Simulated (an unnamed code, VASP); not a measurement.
**One calculation of MnO, two programs**

```
Mn O
1.0
     0.00000    2.19385    2.19385
     2.19385    0.00000    2.19385
     2.19385    2.19385    0.00000
Mn O
1 1
Direct
  0.00000 0.00000 0.00000
  0.50000 0.50000 0.50000
```

Alike in both runs: task single point; functional HSE06; k mesh 5 × 5 × 5; occupations fermi-dirac, width 0.05 eV; collinear spin.

|  | VASP | unnamed code |
| --- | --- | --- |
| version | VASP 6.6.1 | unnamed code |
| potentials or method | VASP PAW PBE potentials, release 64 (Mn_pv, O) | unnamed-code PAW |
| plane-wave cutoff (eV) | 520 | 420 |
| valence electrons in the cell | 19 | 21 |

```tsv
	VASP	unnamed code	unnamed code less VASP
gap on the k mesh at the Fermi level (eV)	1.54	1.54	-0.001
least direct gap on the mesh (eV)	4.36	4.35	-0.007
pressure (GPa)	9.0	8.2	-0.75
net moment per atom (μB)	2.50	2.50	0.000
size of the moment on the site where the two differ most (μB)	4.58	4.27	-0.302
```

Site moments also hang on the region over which each program counts them. VASP's potentials hold 19 valence electrons a cell and the unnamed code's 21, so a difference there can come from the potentials and not from the codes.

The k mesh is coarse, so the values compare programs but aren't converged. Noted on the unnamed code's run: the magnetic or orbital state may not be the lowest; odd divisions of the mesh miss points on the zone boundary, where band edges often lie, so the gap on the mesh can be too wide.

Run times:

|  | VASP | unnamed code |
| --- | --- | --- |
| wall time | not given | 12 s |
| run on | 1 core | 2 threads |
| processor | Intel Xeon 8259CL | Arm Neoverse V2 |
| launch command | `mpirun -np 1 vasp_std > vasp.out` | `dft run input.yaml --threads 2 --pin off --max-ram 5632MiB --backend cpu --events-out ev --progress --plain --runs-dir out` |

Each time is that of a single run on a host shared with other jobs, which can slow it. A time includes anything else that the run computed. The unnamed code was a development build. These times show the scale of the cost.
